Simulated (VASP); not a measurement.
**Al3C: single point with PBE**

The system is Al3C, a slab with vacuum.

```
Al C
1.0
     2.85676    0.00000    0.00000
    -1.42838    2.47403    0.00000
     0.00000    0.00000   21.60138
Al C
3 1
Direct
  0.66667 0.33333 0.18517
  0.33333 0.66667 0.29168
  0.00000 0.00000 0.39819
  0.33333 0.66667 0.47966
```

```json
{"Program": "VASP 6.6.1", "Task": "single point", "Functional": "PBE", "Potentials or basis": "VASP PAW PBE potentials, release 64 (Al, C)", "Cutoff": "520 eV", "k mesh": "9 × 9 × 1", "Occupations": "gaussian, width 0.1 eV", "Spin": "collinear spin", "Starting moments": "[0.0, 0.0, 0.0, 2.0] μB", "Dipole correction": "yes", "Further INCAR settings": "ALGO = Normal; EDIFF = 1e-06; NBANDS = 18; NELMDL = -8"}
```

```json
{"Largest force": "2.105 eV/Å", "Net moment": "0.00 μB per cell", "Valence electrons inside the program's atomic spheres": "Al 0.76, 0.77, 0.74; C 2.02"}
```

Forces in eV/Å, atoms in the order of the input:
```
Al   0.000  0.000 -0.077
Al   0.000  0.000  0.113
Al   0.000  0.000  2.070
C    0.000  0.000 -2.105
```

Levels at points of the mesh, in eV from the Fermi level:
Spin up:
```tsv
k point	band 4	band 5	band 6	band 7	band 8	band 9	band 10	band 11
(0.00, 0.00, 0.00)	-5.49	-2.75	0.21	2.81	2.81	3.02	4.45	5.80
```
Spin down:
| k point | band 3 | band 4 | band 5 | band 6 | band 7 | band 8 | band 9 | band 10 | band 11 | band 12 |
| --- | --- | --- | --- | --- | --- | --- | --- | --- | --- | --- |
| (0.00, 0.00, 0.00) | -8.33 | -5.49 | -2.75 | 0.21 | 2.81 | 2.81 | 3.02 | 4.44 | 5.77 | 6.75 |

Wall time 8.8 min on 1 thread of Intel Xeon 8259CL, with other jobs on the host, peak memory 0.37 GiB.
